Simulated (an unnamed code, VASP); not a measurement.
# One calculation of La6N, two programs

```xyz
7
Lattice="3.6500 0.0000 0.0000 -1.8250 3.1610 0.0000 0.0000 0.0000 16.2000" Properties=species:S:1:pos:R:3 pbc="T T T"
La    0.0000    2.1073    6.7505
La    1.8250    1.0537    9.4495
La    0.0000    2.1073    1.3495
La    1.8250    1.0537   14.8505
La    0.0000    0.0000   12.1500
La    0.0000    0.0000    4.0500
N     0.0000    0.0000    0.0000
```

Alike in both runs: task relaxation of cell and atoms; functional PBE; k mesh 5 × 5 × 1; occupations gaussian, width 0.2 eV; no spin polarisation.

```csv
,VASP,unnamed code
version,VASP 6.6.1,unnamed code
potentials or method,"VASP PAW PBE potentials, release 64 (La, N), cutoff 600 eV","scalar-relativistic, plane waves, PAW"
valence electrons in the cell,71,71
```

```tsv
	VASP	unnamed code	unnamed code less VASP
gap on the k mesh at the Fermi level, each at its own relaxed structure (eV)	none	none	-
relaxed volume (Å³/atom)	32.55	32.05	-0.497
relaxed length of the cell vector where the two differ most in proportion (Å)	18.664	18.493	-0.1707
```

A gap of «none» marks a metal or a gap that the smearing closes.

The k mesh is coarse, so the values compare programs but aren't converged. Neither program's run includes spin-orbit coupling. Noted on VASP's run: the volume moved by over 15 %.

Time and hardware:

- unnamed code: 69 s of wall time on 1 thread of an Intel Xeon at 2.5 GHz (Skylake/Cascade Lake), started by `dft run input.yaml --threads 1 --pin off --max-ram 2560MiB --backend cpu --events-out ev --progress --plain --runs-dir out`.

Each time is that of a single run on a shared host, so it is rough. The unnamed code's time covers its whole relaxation, of 6 steps. The unnamed code was a development build.
